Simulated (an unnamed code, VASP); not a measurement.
**Ba: VASP beside the unnamed code**

```
Ba
1.0
    -2.50650    2.50650    2.50650
     2.50650   -2.50650    2.50650
     2.50650    2.50650   -2.50650
Ba
1
Direct
  0.00000 0.00000 0.00000
```

Alike in both runs: task relaxation of cell and atoms; functional PBEsol; dispersion D3(BJ); k mesh 8 × 8 × 8; occupations fermi-dirac, width 0.05 eV; no spin polarisation.

```csv
,VASP,unnamed code
version,VASP 6.6.1,unnamed code
potentials or method,"VASP PAW PBE potentials, release 64 (Ba_sv)",unnamed-code PAW
plane-wave cutoff (eV),600,420
valence electrons in the cell,10,10
```

The unnamed code gave:

| Quantity | Value |
| --- | --- |
| gap on the k mesh at the Fermi level, each at its own relaxed structure (eV) | none |
| relaxed volume (Å³/atom) | 53.09 |
| relaxed cell length with the largest relative difference (Å) | 4.101 |

Task: What did VASP give for the same quantities?

Result: gap on the k mesh at the Fermi level, each at its own relaxed structure (eV): none; relaxed volume (Å³/atom): 53.76; relaxed cell length with the largest relative difference (Å): 4.118.

VASP's potentials were made for PBE, not for PBEsol. A gap of «none» marks a metal or a gap that the smearing closes.

Spin-orbit coupling is off throughout. Noted on the unnamed code's run: the volume moved by over 15 %; the plane-wave basis is chosen anew once the cell has moved, so the energies of steps on either side of that aren't comparable.

How long it took:

- unnamed code: 3.5 s of wall time on 2 threads of an Arm Neoverse V1, started by `dft run input.yaml --threads 2 --pin off --max-ram 5632MiB --backend cpu --events-out ev --progress --plain --runs-dir out`.

Each time is that of a single run on a shared host, so it is rough. The unnamed code's time covers its whole relaxation, of 5 steps. The unnamed code was a development build. These times show the scale of the cost.
